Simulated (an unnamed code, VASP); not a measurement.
**One calculation of TaN, two programs**

```xyz
2
Lattice="2.9065 0.0000 0.0000 -1.4533 2.5171 0.0000 0.0000 0.0000 2.8516" Properties=species:S:1:pos:R:3 pbc="T T T"
Ta    0.0000    1.6781    1.4258
N     0.0000    0.0000    0.0000
```

Alike in both runs: task relaxation of cell and atoms; functional LDA; k mesh 18 × 18 × 14; occupations fermi-dirac, width 0.15 eV; no spin polarisation.

```csv
,VASP,unnamed code
version,VASP 6.6.1,unnamed code
potentials or method,"VASP PAW LDA potentials, release 64 (Ta_pv, N)","scalar-relativistic, plane waves, PAW"
plane-wave cutoff (eV),600,420
valence electrons in the cell,16,18
```

The unnamed code gave:

* gap on the k mesh at the Fermi level, each at its own relaxed structure (eV): none
* relaxed volume (Å³/atom): 10.43
* relaxed length of the cell vector where the two differ most in proportion (Å): 2.907

Q: Estimate VASP's values.

A: gap on the k mesh at the Fermi level, each at its own relaxed structure (eV): none; relaxed volume (Å³/atom): 10.48; relaxed length of the cell vector where the two differ most in proportion (Å): 2.912.

LDA's correlation is that of Perdew and Zunger in VASP and of Perdew and Wang (1992) in the unnamed code. A gap of «none» marks a metal or a gap that the smearing closes. VASP's potentials hold 16 valence electrons a cell and the unnamed code's 18, so a difference there can come from the potentials and not from the codes.

Spin-orbit coupling is off throughout.

How long it took:

- unnamed code: 31 s of wall time on 1 thread of an Arm Neoverse V2, started by `dft run input.yaml --threads 1 --pin off --max-ram 3072MiB --backend cpu --events-out ev --progress --plain --runs-dir out`.

Each run was timed once on a host shared with other jobs, which can slow it. The unnamed code's time covers its whole relaxation, of 4 steps. The unnamed code was a development build.
